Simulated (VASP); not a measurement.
# AlAs in VASP: further runs

Runs on AlAs. Level: PBE+D3(BJ). Tasks: single point.

Everything below comes from runs of VASP 6.6.1. Logs are shortened: lines on timing, memory, paths and dates and some standing lists are left out, and cuts for length are marked.

**1. The cell of the first run**

The cell holds a slab with vacuum, 4 atoms: a = 4.038 Å, b = 4.038 Å, c = 18.417 Å, α = 90.00°, β = 90.00°, γ = 120.00°.

**2. Single point, PBE+D3(BJ) (layers slid over each other)**

Input file INCAR:

```
SYSTEM = AlAs
PREC     = Accurate       ! precision mode
ENCUT    = 400            ! plane-wave cutoff, eV
EDIFF    = 1E-6           ! SCF threshold, eV
ISMEAR   = 0              ! smearing method
SIGMA    = 0.05           ! smearing width, eV
LREAL    = .False.        ! projectors in reciprocal space
LASPH    = .True.         ! aspherical terms in the spheres
NELM     = 120            ! most SCF steps
ALGO     = Normal         ! electronic algorithm
ISIF     = 2              ! what is computed and relaxed
LWAVE    = .False.        ! write WAVECAR
LCHARG   = .False.        ! write CHGCAR
LDIPOL   = .True.       
IDIPOL   = 3            
DIPOL    = 0.5 0.5 0.391
GGA      = PE             ! functional
IVDW     = 12             ! dispersion correction
NBANDS   = 16             ! bands
GGA_COMPAT= .False.      
NELMDL   = -8
```

Input file KPOINTS:

```
regular mesh
0
Gamma
  9 9 1
  0 0 0
```

Input file POSCAR:

```
AlAs
1.0
    4.0381638309      0.0000000000      0.0000000000
   -2.0190819154      3.4971524622      0.0000000000
    0.0000000000      0.0000000000     18.4172773539
Al As
2 2
Direct
    0.3333333333      0.6666666667      0.2692384212
    0.6666666667      0.3333333333      0.5368479371
    0.6666666667      0.3333333333      0.2443357894
    1.0000000000      0.0000000000      0.5119453053
```

Potentials or basis: VASP PAW PBE potentials, release 64 (Al, As).

Started as:

```console
$ cat potpaw_PBE.64/Al/POTCAR potpaw_PBE.64/As/POTCAR > POTCAR
$ mpirun -np 1 vasp_std > vasp.out
```

OUTCAR:

```text
SYSTEM = AlAs
   PREC = Accurate
   ENCUT = 400
   EDIFF = 1E-6
   ISMEAR = 0
   LREAL = .False.
   LASPH = .True.
   NELM = 120
   ISIF = 2
   GGA = PE
   IVDW = 12
   NELMDL = -8
 IVDW          = 12

 ion  position               nearest neighbor table
   1  0.333  0.667  0.269-   3 2.38   3 2.38   3 2.38
   2  0.667  0.333  0.537-   4 2.38   4 2.38   4 2.38
   3  0.667  0.333  0.244-   1 2.38   1 2.38   1 2.38
   4  0.000  0.000  0.512-   2 2.38   2 2.38   2 2.38

  LATTYP: Found a hexagonal cell.
 ALAT       =     4.0381638309
 C/A-ratio  =     4.5608048918

  Lattice vectors:

 A1 = (   4.0381638309,   0.0000000000,   0.0000000000)
 A2 = (  -2.0190819154,   3.4971524622,   0.0000000000)
 A3 = (   0.0000000000,   0.0000000000,  18.4172773539)

Analysis of symmetry for initial positions (statically):
=====================================================================
 Subroutine PRICEL returns:
 Original cell was already a primitive cell.

 Routine SETGRP: Setting up the symmetry group for a
 hexagonal supercell.

 Subroutine GETGRP returns: Found  6 space group operations
 (whereof  6 operations were pure point group operations)
 out of a pool of 24 trial point group operations.

The static configuration has the point symmetry C_3v.

Analysis of symmetry for dynamics (positions and initial velocities):
=====================================================================
 Subroutine PRICEL returns:
 Original cell was already a primitive cell.

 Routine SETGRP: Setting up the symmetry group for a
 hexagonal supercell.

 Subroutine GETGRP returns: Found  6 space group operations
 (whereof  6 operations were pure point group operations)
 out of a pool of 24 trial point group operations.

The dynamic configuration has the point symmetry C_3v.

 Subroutine INISYM returns: Found  6 space group operations
 (whereof  6 operations are pure point group operations),
 and found     1 'primitive' translations

----------------------------------------------------------------------------------------

                                     Primitive cell

  volume of cell :     260.0902

  direct lattice vectors                    reciprocal lattice vectors
     4.038163831  0.000000000  0.000000000     0.247637303  0.142973464  0.000000000
    -2.019081915  3.497152462  0.000000000     0.000000000  0.285946927  0.000000000
     0.000000000  0.000000000 18.417277354     0.000000000  0.000000000  0.054296842

  length of vectors
     4.038163831  4.038163831 18.417277354     0.285946927  0.285946927  0.054296842

  position of ions in fractional coordinates (direct lattice)
     0.333333333  0.666666667  0.269238421
     0.666666667  0.333333333  0.536847937
     0.666666667  0.333333333  0.244335789
     0.000000000  0.000000000  0.511945305

  ion indices of the primitive-cell ions
   primitive index   ion index
                 1           1
                 2           2
                 3           3
                 4           4

----------------------------------------------------------------------------------------

 KPOINTS: regular mesh

Automatic generation of k-mesh.
 Grid dimensions read from file:
 generate k-points for:    9    9    1

 Generating k-lattice:

  Cartesian coordinates                     Fractional coordinates (reciprocal lattice)
     0.027515256  0.015885940  0.000000000     0.111111111  0.000000000  0.000000000
     0.000000000  0.031771881  0.000000000     0.000000000  0.111111111  0.000000000
     0.000000000  0.000000000  0.054296842     0.000000000  0.000000000  1.000000000

  Length of vectors
     0.031771881  0.031771881  0.054296842

  Shift w.r.t. Gamma in fractional coordinates (k-lattice)
     0.000000000  0.000000000  0.000000000

 Subroutine IBZKPT returns following result:
 ===========================================

 Found     12 irreducible k-points:

 Following reciprocal coordinates:
            Coordinates               Weight
  0.000000  0.000000  0.000000      1.000000
  0.111111 -0.000000  0.000000      6.000000
  0.222222 -0.000000  0.000000      6.000000
  0.333333  0.000000  0.000000      6.000000
  0.444444 -0.000000  0.000000      6.000000
  0.111111  0.111111  0.000000      6.000000
  0.222222  0.111111  0.000000     12.000000
  0.333333  0.111111  0.000000     12.000000
  0.444444  0.111111  0.000000      6.000000
  0.222222  0.222222  0.000000      6.000000
  0.333333  0.222222  0.000000     12.000000
  0.333333  0.333333  0.000000      2.000000
   k-points           NKPTS =     12   k-points in BZ     NKDIM =     12   number of bands    NBANDS=     16
   number of dos      NEDOS =    301   number of ions     NIONS =      4
   total plane-waves  NPLWV =  94080
   dimension x,y,z NGX =    28 NGY =   28 NGZ =  120
   dimension x,y,z NGXF=    56 NGYF=   56 NGZF=  240
   ions per type =               2   2
   NGX,Y,Z   is equivalent  to a cutoff of  11.53, 11.53, 10.83 a.u.
   NGXF,Y,Z  is equivalent  to a cutoff of  23.05, 23.05, 21.66 a.u.
 SYSTEM =  AlAs
   PREC   = accura    normal or accurate (medium, high low for compatibility)
   ISTART =      0    job   : 0-new  1-cont  2-samecut
   ICHARG =      2    charge: 1-file 2-atom 10-const
   ISPIN  =      1    spin polarized calculation?
   LNONCOLLINEAR =      F non collinear calculations
   LSORBIT =      F    spin-orbit coupling
   LASPH  =      T    aspherical Exc in radial PAW
   ENCUT  =  400.0 eV  29.40 Ry    5.42 a.u.   6.59  6.59 30.03*2*pi/ulx,y,z
   NELM   =    120;   NELMIN=  2; NELMDL= -8     # of ELM steps
   EDIFF  = 0.1E-05   stopping-criterion for ELM
   LREAL  =      F    real-space projection
   EDIFFG = 0.1E-04   stopping-criterion for IOM
   NSW    =      0    number of steps for IOM
   IBRION =     -1    ionic relax: 0-MD 1-quasi-New 2-CG
   NFREE  =      0    steps in history (QN), initial steepest desc. (CG)
   ISIF   =      2    stress and relaxation
   ISYM   =      2    0-nonsym 1-usesym 2-fastsym
   POTIM  = 0.5000    time-step for ionic-motion
   TEBEG  =    0.0;   TEEND  =   0.0 temperature during run
   PSTRESS=    0.0 pullay stress
   NELECT =      16.0000    total number of electrons
   NUPDOWN=      -1.0000    fix difference up-down
   EMIN   =  10.00;   EMAX   =-10.00  energy-range for DOS
   EFERMI =   0.00;   METHOD = LEGACY
   ISMEAR =     0;   SIGMA  =   0.05  broadening in eV -4-tet -1-fermi 0-gaus
   EFERMI_NEDOS =   21; number of points for ismear=-14 and -15
   IALGO  =     38    algorithm
   IMIX   =      4    mixing-type and parameters
     AMIX     =   0.40;   BMIX     =  1.00
     AMIX_MAG =   1.60;   BMIX_MAG =  1.00
  volume/ion in A,a.u.               =      65.02       438.79
  Fermi-wavevector in a.u.,A,eV,Ry     =   0.646259  1.221253  5.682489  0.417651
  Thomas-Fermi vector in A             =   1.714184
   LORBIT       =      0    0 simple, 1 ext, 2 COOP (PROOUT), +10 PAW based schemes
   GGA     = PE    functional components
   LHFCALC =     F    Hartree Fock is set to
   AEXX    =    0.0000 exact exchange contribution
   IVDW    =    12    specifies the selected vdW correction
   LEPSILON=     F    determine dielectric tensor
   LRPA    =     F    only Hartree local field effects (RPA)
 non-spin polarized calculation
 Gauss-broadening in eV      SIGMA  =   0.05
  energy-cutoff  :      400.00
  volume of cell :      260.09
 maximum number of plane-waves:      4789
 NGX is ok and might be reduce to    28
   NGX = 13   NGY = 13   NGZ = 61

 number of electron      16.0000000 magnetization

 dipolmoment           0.000000      0.000000     -0.123124 electrons x Angstroem

 Free energy of the ion-electron system (eV)
  ---------------------------------------------------
  ext. energy  EPLUGINS =         0.00000000
  ---------------------------------------------------
  free energy    TOTEN  =       -16.77320231 eV

  energy without entropy =      -16.77320231  energy(sigma->0) =      -16.77320231

 E-fermi :  -1.4861     XC(G=0):  -4.1878

 val. band max:       -1.7014626175   @ k =   0.3333   0.3333   0.0000
 cond. band min:      -0.6522228517   @ k =   0.0000   0.0000   0.0000
 fundamental gap:      1.0492397658
 Fermi energy:        -1.4860929801

 k-point     1 :       0.0000    0.0000    0.0000
  band No.  band energies     occupation
      1     -13.3222      2.00000
      2     -12.5623      2.00000
      3      -4.5871      2.00000
      4      -3.6911      2.00000
      5      -2.9752      2.00000
      6      -2.9752      2.00000
[... 8 lines left out ...]
     15       3.0483      0.00000
     16       3.0938      0.00000

 k-point     2 :       0.1111   -0.0000    0.0000
  band No.  band energies     occupation
      1     -13.2230      2.00000
      2     -12.4632      2.00000
      3      -4.5516      2.00000
      4      -3.8933      2.00000
      5      -3.5929      2.00000
      6      -3.1476      2.00000
[... 8 lines left out ...]
     15       3.0510      0.00000
     16       3.1368      0.00000

 k-point     3 :       0.2222   -0.0000    0.0000
  band No.  band energies     occupation
      1     -12.9448      2.00000
      2     -12.1852      2.00000
      3      -5.4741      2.00000
      4      -4.7247      2.00000
      5      -3.9585      2.00000
      6      -3.5150      2.00000
[... 8 lines left out ...]
     15       3.7620      0.00000
     16       3.8618      0.00000
[... 134 lines left out ...]
 k-point    11 :       0.3333    0.2222    0.0000
  band No.  band energies     occupation
      1     -12.1137      2.00000
      2     -11.3551      2.00000
      3      -7.3407      2.00000
      4      -6.5818      2.00000
      5      -5.2780      2.00000
      6      -4.5168      2.00000
[... 8 lines left out ...]
     15       4.1381      0.00000
     16       4.8030      0.00000

 k-point    12 :       0.3333    0.3333    0.0000
  band No.  band energies     occupation
      1     -12.0203      2.00000
      2     -11.2617      2.00000
      3      -7.3670      2.00000
      4      -6.6091      2.00000
      5      -5.6574      2.00000
      6      -4.8961      2.00000
[... 8 lines left out ...]
     15       4.8259      0.00000
     16       4.8681      0.00000

------------------------ aborting loop because EDIFF is reached ----------------------------------------

 vacuum level on the upper side and lower side of the slab       (xc-potential included)        -0.878         0.678

 Edisp (eV)   -0.63975

 E8    (eV) :    -0.2849

  FORCE on cell =-STRESS in cart. coord.  units (eV):
  Direction    XX          YY          ZZ          XY          YZ          ZX
  --------------------------------------------------------------------------------------
  -------------------------------------------------------------------------------------
  Total       0.04876     0.04876    -0.52523     0.00000     0.00000     0.00000
  in kB       0.30035     0.30035    -3.23548     0.00000     0.00000     0.00000
  external pressure =       -0.88 kB  Pullay stress =        0.00 kB

 VOLUME and BASIS-vectors are now :
 -----------------------------------------------------------------------------
  energy-cutoff  :      400.00
  volume of cell :      260.09
      direct lattice vectors                 reciprocal lattice vectors
     4.038163831  0.000000000  0.000000000     0.247637303  0.142973464  0.000000000
    -2.019081915  3.497152462  0.000000000     0.000000000  0.285946927  0.000000000
     0.000000000  0.000000000 18.417277354     0.000000000  0.000000000  0.054296842

 POSITION                                       TOTAL-FORCE (eV/Angst)
 -----------------------------------------------------------------------------------
     -0.00000      2.33143      4.95864         0.000000      0.000000      0.072952
      2.01908      1.16572      9.88728         0.000000      0.000000     -0.039795
      2.01908      1.16572      4.50000         0.000000      0.000000      0.032559
      0.00000      0.00000      9.42864        -0.000000     -0.000000     -0.065716
 -----------------------------------------------------------------------------------
    total drift:                                0.000000     -0.000000      0.000070

  FREE ENERGIE OF THE ION-ELECTRON SYSTEM (eV)
  ---------------------------------------------------
  free  energy   TOTEN  =       -17.4129513973 eV

  energy  without entropy=      -17.4129513973  energy(sigma->0) =      -17.41295140

 vacuum level on the upper side and lower side of the slab         2.211         3.817
```

It took 28 s on 1 thread of Intel Xeon 6975P-C (Granite Rapids), shared host; peak memory 0.29 GiB.

What came out:

```yaml
Free_energy: -17.4130 eV
Largest_force: 0.073 eV/Å
Band_gap_on_the_k_mesh: 1.05 eV (least direct gap 1.41 eV)
Dispersion_energy_per_atom: -0.160 eV
```

Forces on the atoms (eV/Å):
```
Al   0.000  0.000  0.073
Al   0.000  0.000 -0.040
As   0.000  0.000  0.033
As   0.000  0.000 -0.066
```

Caveat: the cell differs from its parent crystal (layers slid over each other).

**3. Single point, PBE+D3(BJ)**

Input file INCAR:

```
SYSTEM = AlAs
  PREC = Accurate
  ENCUT = 400
  EDIFF = 1E-6
  ISMEAR = 0
  SIGMA = 0.05
  LREAL = .FALSE.
  LASPH = .TRUE.
  NELM = 120
  ALGO = Normal
  ISIF = 2
  LWAVE = .FALSE.
  LCHARG = .FALSE.
  LDIPOL = .TRUE.
  IDIPOL = 3
  DIPOL = 0.5 0.5 0.365
  GGA = PE
  IVDW = 12
  NBANDS = 16
  GGA_COMPAT = .FALSE.
  NELMDL = -8
```

Input file KPOINTS:

```
Automatic mesh
0
G
  9 9 1
  0 0 0
```

Input file POSCAR:

```
AlAs
1.0
    4.0381638309      0.0000000000      0.0000000000
   -2.0190819154      3.4971524622      0.0000000000
    0.0000000000      0.0000000000     18.4172773539
Al As
2 2
Direct
    0.3333333333      0.6666666667      0.2692384212
    0.0000000000      1.0000000000      0.4863518739
    0.6666666667      0.3333333333      0.2443357894
    0.3333333333      0.6666666667      0.4614492421
```

Potentials or basis: VASP PAW PBE potentials, release 64 (Al, As).

Started as:

```console
$ cat potpaw_PBE.64/Al/POTCAR potpaw_PBE.64/As/POTCAR > POTCAR
$ mpirun -np 1 vasp_std > vasp.out
```

It took 29 s on 1 thread of Intel Xeon 6975P-C (Granite Rapids), shared host; peak memory 0.29 GiB.

It converged, with:

* Free energy: -17.6223 eV
* Largest force: 0.322 eV/Å
* Band gap on the k mesh: 0.79 eV (least direct gap 0.99 eV)
* Dispersion energy per atom: -0.185 eV

Forces in eV/Å, atoms in the order of the input:
```
Al   0.000  0.000  0.322
Al   0.000  0.000 -0.046
As   0.000  0.000 -0.019
As   0.000  0.000 -0.256
```

Levels at points of the mesh, in eV from the valence-band top:
| k point | band 6 | band 7 | band 8 | band 9 | band 10 | band 11 |
| --- | --- | --- | --- | --- | --- | --- |
| (0.00, 0.00, 0.00) | -1.66 | -0.49 | -0.49 | 0.79 | 1.87 | 2.73 |

**4. Single point, PBE+D3(BJ)**

Input file INCAR:

```
PREC = Accurate ; ENCUT = 400
EDIFF = 1E-6 ; ISMEAR = 0
SIGMA = 0.05 ; LREAL = False
LASPH = True ; NELM = 120
ALGO = Normal ; ISIF = 2
LWAVE = False ; LCHARG = False
LDIPOL = True ; IDIPOL = 3
DIPOL = 0.5 0.5 0.380 ; GGA = PE
IVDW = 12 ; NBANDS = 16
GGA_COMPAT = False ; NELMDL = -8
```

Input file KPOINTS:

```
regular mesh
0
Gamma
  9 9 1
```

Input file POSCAR:

```
AlAs
1.0
    4.0381638309      0.0000000000      0.0000000000
   -2.0190819154      3.4971524622      0.0000000000
    0.0000000000      0.0000000000     18.4172773539
Al As
2 2
Direct
    0.3333333333      0.6666666667      0.2692384212
    0.0000000000      1.0000000000      0.5151292002
    0.6666666667      0.3333333333      0.2443357894
    0.3333333333      0.6666666667      0.4902265684
```

Started as:

```console
$ cat potpaw_PBE.64/Al/POTCAR potpaw_PBE.64/As/POTCAR > POTCAR
$ mpirun -np 1 vasp_std > vasp.out
```

It took 27 s on 1 thread of Intel Xeon 6975P-C (Granite Rapids), shared host; peak memory 0.29 GiB.

Results (log left out):

- Free energy: -17.4897 eV
- Largest force: 0.171 eV/Å
- Band gap on the k mesh: 0.83 eV (least direct gap 1.13 eV)
- Dispersion energy per atom: -0.169 eV

Forces in eV/Å, atoms in the order of the input:
```
Al   0.000  0.000  0.171
Al   0.000  0.000 -0.053
As   0.000  0.000  0.025
As   0.000  0.000 -0.143
```

Levels at points of the mesh, in eV from the valence-band top:
```
           k point  band 5  band 6  band 7  band 8  band 9  band 10  band 11  band 12
(0.00, 0.00, 0.00)   -1.54   -1.54   -0.51   -0.51    0.83     1.86     2.76     3.78
```

**5. Summary**

| cell | gap on the mesh (eV) | largest force (eV/Å) |
| --- | --- | --- |
| as given, atomic positions A | 1.05 | 0.07 |
| as given, atomic positions B | 0.79 | 0.32 |
| as given, atomic positions C | 0.83 | 0.17 |

Alike in all rows: task single point; level PBE+D3(BJ); potentials or basis VASP PAW PBE potentials, release 64 (Al, As); no spin polarisation; k mesh 9 × 9 × 1; cutoff (eV) 400; smearing gaussian 0.05 eV.

Total energies depend on the potentials used, so only differences within one code and one set of settings carry meaning.
